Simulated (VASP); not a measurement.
Write the native input for VASP 6.6.1 that does the following.

```
Task                   : single point
Functional             : PBE
Dispersion             : D3(BJ)
Potentials or basis    : VASP PAW PBE potentials, release 64 (Zr_sv, S)
Cutoff                 : 400 eV
k mesh                 : 9 × 9 × 1
Occupations            : gaussian, width 0.02 eV
Spin                   : no spin polarisation
Dipole correction      : yes
Further INCAR settings : ALGO = Normal; EDIFF = 1e-06; NBANDS = 19; NELMDL = -8
```

The structure of ZrS2 lies in POSCAR:

```
ZrS2
1.0
    3.7100000000      0.0000000000      0.0000000000
   -1.8550000000      3.2129542480      0.0000000000
    0.0000000000      0.0000000000     32.0000000000
Zr S
1 2
Direct
    0.0000000000      0.0000000000      0.5000000000
    0.3333333333      0.6666666667      0.5445937500
    0.6666666667      0.3333333333      0.4554062500
```

One way to write it, as run:

INCAR

```
ALGO = Normal
DIPOL = 0.5 0.5 0.500
EDIFF = 1E-6
ENCUT = 400
GGA = PE
GGA_COMPAT = F
IDIPOL = 3
ISIF = 2
ISMEAR = 0
IVDW = 12
LASPH = T
LCHARG = T
LDIPOL = T
LELF = T
LREAL = F
LVACPOTAV = T
LVHAR = T
LWAVE = F
NBANDS = 19
NELM = 120
NELMDL = -8
PREC = Accurate
SIGMA = 0.02
```

KPOINTS

```
k-points
0
Gamma
  9 9 1
```

Potentials or basis: VASP PAW PBE potentials, release 64 (Zr_sv, S).

Run with:

```sh
$ cat potpaw_PBE.64/Zr_sv/POTCAR potpaw_PBE.64/S/POTCAR > POTCAR
$ mpirun -np 1 vasp_std > vasp.out
```

It gave:

The largest force is 0.039 eV/Å and the band gap on the k mesh is 1.32 eV (least direct gap 1.71 eV). The dispersion energy per atom is -0.238 eV. The ionisation potential of the upper face is 6.50 eV.

Wall time 2.5 min on 1 thread of Intel(R) Xeon(R) Platinum 8488C (Sapphire Rapids), on a shared host, peak memory 0.36 GiB.
